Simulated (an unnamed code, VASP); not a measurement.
# Sr in VASP and in the unnamed code

```xyz
2
Lattice="3.9652 0.0000 0.0000 -1.9826 3.4340 0.0000 0.0000 0.0000 7.3320" Properties=species:S:1:pos:R:3 pbc="T T T"
Sr    0.0000    2.2893    1.8330
Sr    1.9826    1.1447    5.4990
```

Change from the starting cell: strain -0.080 along x and y, +0.040 along z, atoms carried along.

Alike in both runs: task single point; functional PBEsol; k mesh 12 × 12 × 8; occupations gaussian, width 0.15 eV; no spin polarisation.

```csv
,VASP,unnamed code
version,VASP 6.6.1,unnamed code
potentials or method,"VASP PAW PBE potentials, release 64 (Sr_sv)","scalar-relativistic, plane waves, PAW"
plane-wave cutoff (eV),520,420
valence electrons in the cell,20,20
```

```csv
,VASP,unnamed code,unnamed code less VASP
gap on the k mesh at the Fermi level (eV),none,none,-
pressure (GPa),0.8,0.8,-0.01
"traceless stress, the component that is largest in VASP (GPa)",-2.37,-2.37,+0.004
```

VASP's potentials were made for PBE, not for PBEsol. A gap of «none» marks a metal or a gap that the smearing closes. The functional is the same, so the differences come from potentials, cutoffs and numerics.

Run times:

|  | VASP | unnamed code |
| --- | --- | --- |
| wall time | not given | 7.6 s |
| run on | 1 core | 1 thread |
| processor | Intel Xeon 8259CL | Arm Neoverse V1 |
| launch command | `mpirun -np 1 vasp_std > vasp.out` | `dft run input.yaml --threads 1 --pin off --max-ram 2560MiB --backend cpu --events-out ev --progress --plain --runs-dir out` |

Each time is that of a single run on a host shared with other jobs, which can slow it. A run may also have computed things that aren't shown. The unnamed code was a development build. These times show the scale of the cost.
